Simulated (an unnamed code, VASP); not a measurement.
## One calculation of HfBe2Si2, two programs

```
Hf Be Si
1.0
     3.76018    0.00000    0.00000
    -1.84829    3.28809    0.00000
    -0.41672   -0.64342    5.68859
Hf Be Si
1 2 2
Cartesian
  0.0000 0.0000 0.0000
  1.4670 0.3588 3.9444
  0.0281 2.2859 1.7441
  1.9210 1.1573 1.7433
  -0.4258 1.4874 3.9453
```

Change from the starting cell: the structure that the rattled cell fell into.

Alike in both runs: task relaxation of cell and atoms; functional PBE; k mesh 6 × 6 × 4; occupations gaussian, width 0.1 eV; no spin polarisation.

|  | VASP | unnamed code |
| --- | --- | --- |
| version | VASP 6.6.1 | unnamed code |
| potentials or method | VASP PAW PBE potentials, release 64 (Hf_pv, Be, Si), cutoff 600 eV | scalar-relativistic, plane waves, PAW |
| valence electrons in the cell | 22 | 38 |

|  | VASP | unnamed code | unnamed code less VASP |
| --- | --- | --- | --- |
| gap on the k mesh at the Fermi level, each at its own relaxed structure (eV) | none | none | - |
| relaxed volume (Å³/atom) | 14.20 | 14.21 | +0.005 |
| relaxed cell length with the largest relative difference (Å) | 5.755 | 5.745 | -0.0103 |

A gap of «none» marks a metal or a gap that the smearing closes. VASP's potentials hold 22 valence electrons a cell and the unnamed code's 38, so a difference there can come from the potentials and not from the codes.

Spin-orbit coupling is off throughout.

How long it took:

- unnamed code: 47 s of wall time on 1 thread of an Arm Neoverse V1, started by `dft run input.yaml --threads 1 --pin off --max-ram 2560MiB --backend cpu --events-out ev --progress --plain --runs-dir out`.

Each run was timed once on a shared host, so it is rough. The unnamed code's time covers its whole relaxation, of 6 steps. The unnamed code was a development build.
